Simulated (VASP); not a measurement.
# Ti16BN14 (a cell with a defect) in VASP: single point with PBE

Aim: the single point of Ti16BN14 (a cell with a defect) with PBE.

All numbers are computed with VASP 6.6.1; they aren't measurements. Logs are shortened: lines on timing, memory, paths and dates and some standing lists are left out, and cuts for length are marked.

### Step 1. The cell of the first run

The cell holds a defect, 31 atoms: a = 7.355 Å, b = 7.355 Å, c = 7.355 Å, α = 109.47°, β = 109.47°, γ = 109.47°.

### Step 2. Single point, PBE

Input file INCAR:

```
  ALGO = Normal
  EDIFF = 1E-6
  ENCUT = 520
  GGA = PE
  GGA_COMPAT = False
  ISIF = 2
  ISMEAR = 1
  LASPH = True
  LCHARG = True
  LELF = True
  LREAL = Auto
  LVHAR = True
  LWAVE = False
  NBANDS = 154
  NELM = 120
  PREC = Accurate
  SIGMA = 0.1
```

Input file KPOINTS:

```
k-points
0
Gamma
  2 2 2
```

Input file POSCAR:

```
Ti16BN14
1.0
   -4.2465873400      4.2465873400      4.2465873400
    4.2465873400     -4.2465873400      4.2465873400
    4.2465873400      4.2465873400     -4.2465873400
Ti N B
16 14 1
Direct
    0.0208092500      0.0457641400      0.0461399800
   -0.0108517200      0.2452102700      0.7473238300
    0.0195570400      0.4768492000      0.4772346400
   -0.0108902800      0.7468762300      0.2455699100
    0.2509059700     -0.0135674700      0.7632165900
    0.2509551200      0.2158647000      0.5410948800
    0.2509575400      0.5408075700      0.2162055400
    0.2510261900      0.7629787300     -0.0131800300
    0.5127962200      0.0088537400      0.5073451300
    0.4810901800      0.2759893600      0.2762518500
    0.5127911300      0.5071079900      0.0090105800
    0.4823419700      0.7082560100      0.7085336800
    0.7377933900     -0.0060250800      0.2461062800
    0.7377392300      0.2457618200     -0.0057393100
    0.7641935600      0.5071627900      0.7592924200
    0.7641587000      0.7589868500      0.5074613700
   -0.0075595400     -0.0073851300      0.5014005400
   -0.0075139900      0.5011548800     -0.0070955700
   -0.0021191000      0.7497565000      0.7500933200
    0.2509568800     -0.0062337400      0.2538325600
    0.2509562200      0.2535139600     -0.0059360100
    0.2509481300      0.4976219900      0.7596039400
    0.2509652200      0.7593213100      0.4979444700
    0.5040655200      0.0028649700      0.0031669400
    0.5094424500      0.2510862600      0.7599337700
    0.5094780200      0.7596381900      0.2514145400
    0.7506773400     -0.0034930100      0.7563687900
    0.7512335900      0.2563277100      0.4970964300
    0.7512033900      0.4967594900      0.2566303300
    0.7507292800      0.7560852700     -0.0031565900
    0.2508776600      0.3766512000      0.3769134000
```

Potentials or basis: VASP PAW PBE potentials, release 64 (Ti_sv, N, B).

Started as:

```sh
cat potpaw_PBE.64/Ti_sv/POTCAR potpaw_PBE.64/N/POTCAR potpaw_PBE.64/B/POTCAR > POTCAR
mpirun -np 1 vasp_std > vasp.out
```

OUTCAR:

```text
EDIFF = 1E-6
   ENCUT = 520
   GGA = PE
   ISIF = 2
   ISMEAR = 1
   LASPH = True
   LREAL = Auto
   NELM = 120
   PREC = Accurate

 ion  position               nearest neighbor table
   1  0.021  0.046  0.046-  20 2.11  21 2.11  30 2.19  27 2.19  31 2.30  10 2.76  13 2.92  14 2.92

   2  0.989  0.245  0.747-  27 2.11  18 2.12  28 2.12  21 2.13  17 2.13  22 2.13   6 2.84   7 2.85
                             9 2.86
   3  0.020  0.477  0.477-  22 2.12  23 2.12  28 2.18  29 2.18  31 2.30  12 2.78  13 2.92  14 2.92

   4  0.989  0.747  0.246-  30 2.11  17 2.12  29 2.12  20 2.13  18 2.13  23 2.13   7 2.84   6 2.85
                            11 2.86
   5  0.251  0.986  0.763-  19 2.03  24 2.03  23 2.10  21 2.13  17 2.24  25 2.24   8 2.68   6 2.71

   6  0.251  0.216  0.541-  17 1.90  25 1.90  31 1.95  22 2.16  20 2.20   5 2.71  11 2.84   2 2.84
                             9 2.85   4 2.85
   7  0.251  0.541  0.216-  18 1.90  26 1.90  31 1.95  23 2.16  21 2.20   8 2.71   4 2.84   9 2.84
                             2 2.85  11 2.85
   8  0.251  0.763  0.987-  24 2.03  19 2.03  22 2.10  20 2.13  26 2.24  18 2.24   5 2.68   7 2.71

   9  0.513  0.009  0.507-  28 2.11  25 2.12  27 2.12  20 2.13  26 2.13  23 2.13   7 2.84   6 2.85
                             2 2.86
  10  0.481  0.276  0.276-  21 2.11  20 2.11  29 2.19  28 2.19  31 2.30   1 2.76  16 2.92  15 2.92

  11  0.513  0.507  0.009-  29 2.11  26 2.12  30 2.12  21 2.13  25 2.13  22 2.13   6 2.84   7 2.85
                             4 2.86
  12  0.482  0.708  0.709-  23 2.12  22 2.12  27 2.18  30 2.18  31 2.30   3 2.78  16 2.92  15 2.92

  13  0.738  0.994  0.246-  26 1.99  24 2.06  28 2.13  30 2.13  17 2.17   3 2.92   1 2.92
  14  0.738  0.246  0.994-  25 1.99  24 2.06  29 2.13  27 2.13  18 2.17   3 2.92   1 2.92
  15  0.764  0.507  0.759-  18 1.99  19 2.06  30 2.13  28 2.13  25 2.17  12 2.92  10 2.92
  16  0.764  0.759  0.507-  17 1.99  19 2.06  27 2.13  29 2.13  26 2.17  12 2.92  10 2.92
  17  0.992  0.993  0.501-   6 1.90  16 1.99   4 2.12   2 2.13  13 2.17   5 2.24
  18  0.992  0.501  0.993-   7 1.90  15 1.99   2 2.12   4 2.13  14 2.17   8 2.24
  19  0.998  0.750  0.750-   5 2.03   8 2.03  15 2.06  16 2.06
  20  0.251  0.994  0.254-   1 2.11  10 2.11   8 2.13   9 2.13   4 2.13   6 2.20
  21  0.251  0.254  0.994-  10 2.11   1 2.11   5 2.13   2 2.13  11 2.13   7 2.20
  22  0.251  0.498  0.760-   8 2.10   3 2.12  12 2.12  11 2.13   2 2.13   6 2.16
  23  0.251  0.759  0.498-   5 2.10  12 2.12   3 2.12   4 2.13   9 2.13   7 2.16
  24  0.504  0.003  0.003-   8 2.03   5 2.03  14 2.06  13 2.06
  25  0.509  0.251  0.760-   6 1.90  14 1.99   9 2.12  11 2.13  15 2.17   5 2.24
  26  0.509  0.760  0.251-   7 1.90  13 1.99  11 2.12   9 2.13  16 2.17   8 2.24
  27  0.751  0.997  0.756-   2 2.11   9 2.12  16 2.13  14 2.13  12 2.18   1 2.19
  28  0.751  0.256  0.497-   9 2.11   2 2.12  13 2.13  15 2.13   3 2.18  10 2.19
  29  0.751  0.497  0.257-  11 2.11   4 2.12  14 2.13  16 2.13   3 2.18  10 2.19
  30  0.751  0.756  0.997-   4 2.11  11 2.12  15 2.13  13 2.13  12 2.18   1 2.19
  31  0.251  0.377  0.377-   7 1.95   6 1.95   1 2.30  10 2.30   3 2.30  12 2.30

  LATTYP: Found a body centered cubic cell.
 ALAT       =     8.4931746800

  Lattice vectors:

 A1 = (  -4.2465873400,   4.2465873400,   4.2465873400)
 A2 = (   4.2465873400,  -4.2465873400,   4.2465873400)
 A3 = (   4.2465873400,   4.2465873400,  -4.2465873400)

Analysis of symmetry for initial positions (statically):
=====================================================================
 Subroutine PRICEL returns:
 Original cell was already a primitive cell.

 Routine SETGRP: Setting up the symmetry group for a
 body centered cubic supercell.

 Subroutine GETGRP returns: Found  1 space group operations
 (whereof  1 operations were pure point group operations)
 out of a pool of 48 trial point group operations.

The static configuration has the point symmetry C_1 .

Analysis of symmetry for dynamics (positions and initial velocities):
=====================================================================
 Subroutine PRICEL returns:
 Original cell was already a primitive cell.

 Routine SETGRP: Setting up the symmetry group for a
 body centered cubic supercell.

 Subroutine GETGRP returns: Found  1 space group operations
 (whereof  1 operations were pure point group operations)
 out of a pool of 48 trial point group operations.

The dynamic configuration has the point symmetry C_1 .

 Subroutine INISYM returns: Found  1 space group operations
 (whereof  1 operations are pure point group operations),
 and found     1 'primitive' translations

----------------------------------------------------------------------------------------

                                     Primitive cell

  volume of cell :     306.3234

  direct lattice vectors                    reciprocal lattice vectors
    -4.246587340  4.246587340  4.246587340     0.000000000  0.117741603  0.117741603
     4.246587340 -4.246587340  4.246587340     0.117741603  0.000000000  0.117741603
     4.246587340  4.246587340 -4.246587340     0.117741603  0.117741603  0.000000000

  length of vectors
     7.355305032  7.355305032  7.355305032     0.166511772  0.166511772  0.166511772

  position of ions in fractional coordinates (direct lattice)
     0.020809250  0.045764140  0.046139980
     0.989148280  0.245210270  0.747323830
     0.019557040  0.476849200  0.477234640
     0.989109720  0.746876230  0.245569910
     0.250905970  0.986432530  0.763216590
     0.250955120  0.215864700  0.541094880
[... 23 lines left out ...]
     0.750729280  0.756085270  0.996843410
     0.250877660  0.376651200  0.376913400

  ion indices of the primitive-cell ions
   primitive index   ion index
                 1           1
                 2           2
                 3           3
                 4           4
                 5           5
                 6           6
[... 23 lines left out ...]
                30          30
                31          31

----------------------------------------------------------------------------------------

 KPOINTS: k-points

Automatic generation of k-mesh.
 Grid dimensions read from file:
 generate k-points for:    2    2    2

 Generating k-lattice:

  Cartesian coordinates                     Fractional coordinates (reciprocal lattice)
     0.000000000  0.058870801  0.058870801     0.500000000  0.000000000  0.000000000
     0.058870801  0.000000000  0.058870801     0.000000000  0.500000000  0.000000000
     0.058870801  0.058870801  0.000000000     0.000000000  0.000000000  0.500000000

  Length of vectors
     0.083255886  0.083255886  0.083255886

  Shift w.r.t. Gamma in fractional coordinates (k-lattice)
     0.000000000  0.000000000  0.000000000

 Subroutine IBZKPT returns following result:
 ===========================================

 Found      8 irreducible k-points:

 Following reciprocal coordinates:
            Coordinates               Weight
  0.000000  0.000000  0.000000      1.000000
  0.500000  0.000000  0.000000      1.000000
  0.000000  0.500000  0.000000      1.000000
  0.000000  0.000000  0.500000      1.000000
  0.500000 -0.000000  0.500000      1.000000
  0.500000  0.500000  0.000000      1.000000
 -0.000000  0.500000  0.500000      1.000000
  0.500000  0.500000  0.500000      1.000000
   k-points           NKPTS =      8   k-points in BZ     NKDIM =      8   number of bands    NBANDS=    154
   number of dos      NEDOS =    301   number of ions     NIONS =     31
   total plane-waves  NPLWV = 175616
   dimension x,y,z NGX =    56 NGY =   56 NGZ =   56
   dimension x,y,z NGXF=   112 NGYF=  112 NGZF=  112
   ions per type =              16  14   1
   NGX,Y,Z   is equivalent  to a cutoff of  12.66, 12.66, 12.66 a.u.
   NGXF,Y,Z  is equivalent  to a cutoff of  25.31, 25.31, 25.31 a.u.
 SYSTEM =  unknown system
   PREC   = accura    normal or accurate (medium, high low for compatibility)
   ISTART =      0    job   : 0-new  1-cont  2-samecut
   ICHARG =      2    charge: 1-file 2-atom 10-const
   ISPIN  =      1    spin polarized calculation?
   LNONCOLLINEAR =      F non collinear calculations
   LSORBIT =      F    spin-orbit coupling
   LASPH  =      T    aspherical Exc in radial PAW
   ENCUT  =  520.0 eV  38.22 Ry    6.18 a.u.  13.68 13.68 13.68*2*pi/ulx,y,z
   NELM   =    120;   NELMIN=  2; NELMDL= -5     # of ELM steps
   EDIFF  = 0.1E-05   stopping-criterion for ELM
   LREAL  =      T    real-space projection
   EDIFFG = 0.1E-04   stopping-criterion for IOM
   NSW    =      0    number of steps for IOM
   IBRION =     -1    ionic relax: 0-MD 1-quasi-New 2-CG
   NFREE  =      0    steps in history (QN), initial steepest desc. (CG)
   ISIF   =      2    stress and relaxation
   ISYM   =      2    0-nonsym 1-usesym 2-fastsym
   POTIM  = 0.5000    time-step for ionic-motion
   TEBEG  =    0.0;   TEEND  =   0.0 temperature during run
   PSTRESS=    0.0 pullay stress
   NELECT =     265.0000    total number of electrons
   NUPDOWN=      -1.0000    fix difference up-down
   EMIN   =  10.00;   EMAX   =-10.00  energy-range for DOS
   EFERMI =   0.00;   METHOD = LEGACY
   ISMEAR =     1;   SIGMA  =   0.10  broadening in eV -4-tet -1-fermi 0-gaus
   EFERMI_NEDOS =   21; number of points for ismear=-14 and -15
   IALGO  =     38    algorithm
   IMIX   =      4    mixing-type and parameters
     AMIX     =   0.40;   BMIX     =  1.00
     AMIX_MAG =   1.60;   BMIX_MAG =  1.00
  volume/ion in A,a.u.               =       9.88        66.68
  Fermi-wavevector in a.u.,A,eV,Ry     =   1.559900  2.947783 33.106889  2.433288
  Thomas-Fermi vector in A             =   2.663191
   LORBIT       =      0    0 simple, 1 ext, 2 COOP (PROOUT), +10 PAW based schemes
   GGA     = PE    functional components
   LHFCALC =     F    Hartree Fock is set to
   AEXX    =    0.0000 exact exchange contribution
   IVDW    =     0    specifies the selected vdW correction
   LEPSILON=     F    determine dielectric tensor
   LRPA    =     F    only Hartree local field effects (RPA)
 non-spin polarized calculation
 Methfessel and Paxton  Order N= 1 SIGMA  =   0.10
  energy-cutoff  :      520.00
  volume of cell :      306.32
 maximum number of plane-waves:      8272
 NGX is ok and might be reduce to    56
   NGX = 27   NGY = 27   NGZ = 27

 number of electron     265.0000011 magnetization

 Free energy of the ion-electron system (eV)
  ---------------------------------------------------
  ext. energy  EPLUGINS =         0.00000000
  ---------------------------------------------------
  free energy    TOTEN  =      -294.54479626 eV

  energy without entropy =     -294.52276144  energy(sigma->0) =     -294.53745132

 E-fermi :  10.8401     XC(G=0): -12.8555

 val. band max:       10.8246319533   @ k =   0.5000   0.5000   0.0000
 cond. band min:      10.8869372937   @ k =   0.5000   0.5000   0.5000
 fundamental gap:      0.0623053403
 Fermi energy:        10.8400636991

 k-point     1 :       0.0000    0.0000    0.0000
  band No.  band energies     occupation
      1     -46.8737      2.00000
      2     -46.8149      2.00000
      3     -46.7919      2.00000
      4     -46.7786      2.00000
      5     -46.7610      2.00000
      6     -46.7527      2.00000
[... 1165 lines left out ...]
    143      12.2315     -0.00000
    144      12.2365     -0.00000
 [bands above 144 left out]

------------------------ aborting loop because EDIFF is reached ----------------------------------------

  FORCE on cell =-STRESS in cart. coord.  units (eV):
  Direction    XX          YY          ZZ          XY          YZ          ZX
  --------------------------------------------------------------------------------------
  -------------------------------------------------------------------------------------
  Total       -5.4793221     22.1536316     22.1757931      0.0049857     -9.5683033      0.0074593
  in kB      -28.6587500    115.8711556    115.9870682      0.0260771    -50.0455355      0.0390147
  external PRESSURE =      67.7331579 kB  Pullay stress =       0.0000000 kB

 VOLUME and BASIS-vectors are now :
 -----------------------------------------------------------------------------
  energy-cutoff  :      520.00
  volume of cell :      306.32
      direct lattice vectors                 reciprocal lattice vectors
    -4.246587340  4.246587340  4.246587340     0.000000000  0.117741603  0.117741603
     4.246587340 -4.246587340  4.246587340     0.117741603  0.000000000  0.117741603
     4.246587340  4.246587340 -4.246587340     0.117741603  0.117741603  0.000000000

 POSITION                                       TOTAL-FORCE (eV/Angst)
 -----------------------------------------------------------------------------------
      0.30191      0.08996      0.08677        -0.870055     -0.186238     -0.178681
      0.01438      6.33277      2.06824        -0.068775      0.319790      0.361137
      3.96855      0.08469      0.08141         0.912012     -0.183072     -0.179731
      0.01417      2.07150      6.32918        -0.066479      0.355197      0.325206
      6.36454      0.11759      2.01340         0.013133     -0.513547      0.515854
      2.14879      2.44682     -0.31542        -0.106097     -0.505089      0.502920
[... 23 lines left out ...]
      4.25593      4.21044      2.16564        -0.006190      0.101297     -0.106665
      2.13470      1.06649      1.06426         0.000921      0.006379     -0.008346
 -----------------------------------------------------------------------------------
    total drift:                               -0.005093     -0.022837     -0.006429

  FREE ENERGIE OF THE ION-ELECTRON SYSTEM (eV)
  ---------------------------------------------------
  free  energy   TOTEN  =      -294.5447962645 eV

  energy  without entropy=     -294.5227614354  energy(sigma->0) =     -294.53745132
```

It took 32 min on 1 thread of Intel Xeon Platinum 8375C at 2.90GHz (Ice Lake), shared host; peak memory 0.56 GiB.

What came out:

| Item | Value |
| --- | --- |
| Free energy | -294.5448 eV |
| Pressure | 6.8 GPa |
| Largest force | 1.073 eV/Å |
| Band gap on the k mesh | zero (an odd number of electrons rules out a gap without spin polarisation) |

Forces on the atoms (eV/Å):
```
Ti  -0.870 -0.186 -0.179
Ti  -0.069  0.320  0.361
Ti   0.912 -0.183 -0.180
Ti  -0.066  0.355  0.325
Ti   0.013 -0.514  0.516
Ti  -0.106 -0.505  0.503
Ti  -0.105  0.496 -0.504
Ti   0.015  0.516 -0.518
Ti  -0.068 -0.314 -0.359
Ti  -0.871  0.178  0.180
Ti  -0.065 -0.358 -0.320
Ti   0.914  0.174  0.178
Ti  -0.014  0.131 -0.174
Ti  -0.013 -0.176  0.135
Ti  -0.014  0.171 -0.124
Ti  -0.018 -0.122  0.169
N    0.079  0.287 -1.031
N    0.078 -1.026  0.279
N   -0.026  0.174  0.177
N    0.040  0.099 -0.096
N    0.040 -0.096  0.097
N    0.052  0.048 -0.046
N    0.052 -0.045  0.045
N   -0.025 -0.177 -0.176
N    0.078  1.029 -0.281
N    0.078 -0.283  1.027
N   -0.007 -0.106  0.102
N   -0.006  0.107 -0.101
N   -0.004 -0.102  0.107
N   -0.006  0.101 -0.107
B    0.001  0.006 -0.008
```

Caveat: the k points lie up to 0.52 Å⁻¹ apart, too coarse for converged energies and pressures of a metal.
